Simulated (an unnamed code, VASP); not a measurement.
# Ti2NbC3: VASP beside the unnamed code

```
CELL_PARAMETERS angstrom
2.79017 1.61091 2.97235
-2.79017 1.61091 2.97235
0.00000 -3.22181 2.97235
ATOMIC_POSITIONS crystal
Ti 0.19505 0.19505 0.19505
Ti 0.80495 0.80495 0.80495
Nb 0.50000 0.50000 0.50000
C 0.00000 0.50000 0.50000
C 0.50000 0.00000 0.50000
C 0.50000 0.50000 0.00000
```

Change from the starting cell: species swapped into the Zr2AlFe3 type (R-3m, No. 166).

Alike in both runs: functional PBE; k mesh 6 × 6 × 6; occupations gaussian, width 0.1 eV; no spin polarisation.

The unnamed code relaxed the structure, and its values are those at the end. VASP's run is a single point on that final structure, the one shown.

|  | VASP | unnamed code |
| --- | --- | --- |
| version | VASP 6.6.1 | unnamed code |
| potentials or method | VASP PAW PBE potentials, release 64 (Ti_sv, Nb_sv, C) | scalar-relativistic, plane waves, PAW |
| plane-wave cutoff (eV) | 520 | 420 |
| valence electrons in the cell | 49 | 49 |

The unnamed code gave:

| Quantity | Value |
| --- | --- |
| gap on the k mesh at the Fermi level (eV) | none |
| pressure (GPa) | 0.1 |
| rms of the force components (eV/Å) | 0.001 |

Which values does VASP return?

gap on the k mesh at the Fermi level (eV): none; pressure (GPa): 0.0; rms of the force components (eV/Å): 0.007.

A gap of «none» marks a metal or a gap that the smearing closes.

Run times:

|  | VASP | unnamed code |
| --- | --- | --- |
| wall time | not given | 101 s |
| run on | 1 core | 1 thread |
| processor | AMD EPYC 7R13 | Arm Neoverse V1 |
| launch command | `mpirun -np 1 vasp_std > vasp.out` | `dft run input.yaml --threads 1 --pin off --max-ram 2560MiB --backend cpu --events-out ev --progress --plain --runs-dir out` |

Each time is that of a single run on a shared host, so it is rough. The unnamed code's time covers its whole relaxation, of 16 steps. The unnamed code was a development build.
